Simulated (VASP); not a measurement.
Write the native input for VASP 6.6.1 that does the following.

```yaml
Task: single point
Functional: LDA
Potentials_or_basis: VASP PAW LDA potentials, release 64 (K_sv)
Cutoff: 500 eV
k_mesh: 9 × 9 × 9
Occupations: fermi-dirac, width 0.1 eV
Spin: no spin polarisation
Dipole_correction: no
Further_INCAR_settings: ALGO = Normal; EDIFF = 1e-06; NBANDS = 10
```

The structure of K lies in POSCAR:

```
K
1.0
   -2.5240810138      2.5240810138      2.5240810138
    2.5240810138     -2.5240810138      2.5240810138
    2.5240810138      2.5240810138     -2.5240810138
K
1
Direct
    0.0000000000      0.0000000000      0.0000000000
```

One way to write it, as run:

INCAR

```
PREC     = Accurate       # precision mode
ENCUT    = 500            # plane-wave cutoff, eV
EDIFF    = 1E-6           # SCF threshold, eV
ISMEAR   = -1             # smearing method
SIGMA    = 0.1            # smearing width, eV
LREAL    = False          # projectors in reciprocal space
LASPH    = True           # aspherical terms in the spheres
NELM     = 120            # most SCF steps
ALGO     = Normal         # electronic algorithm
ISIF     = 2              # what is computed and relaxed
LWAVE    = False          # write WAVECAR
LCHARG   = False          # write CHGCAR
GGA      = CA             # functional
NBANDS   = 10             # bands
GGA_COMPAT= False
```

KPOINTS

```
Automatic mesh
0
Gamma
  9 9 9
```

Potentials or basis: VASP PAW LDA potentials, release 64 (K_sv).

Launch:

```bash
$ cat potpaw_LDA.64/K_sv/POTCAR > POTCAR
$ mpirun -np 1 vasp_std > vasp.out
```

It gave:

```json
{"Pressure": "0.0 GPa", "Band gap on the k mesh": "zero (an odd number of electrons rules out a gap without spin polarisation)"}
```

Run time: 8.8 s on 1 thread of Intel Xeon 8481C, on a shared host, peak memory 0.15 GiB.
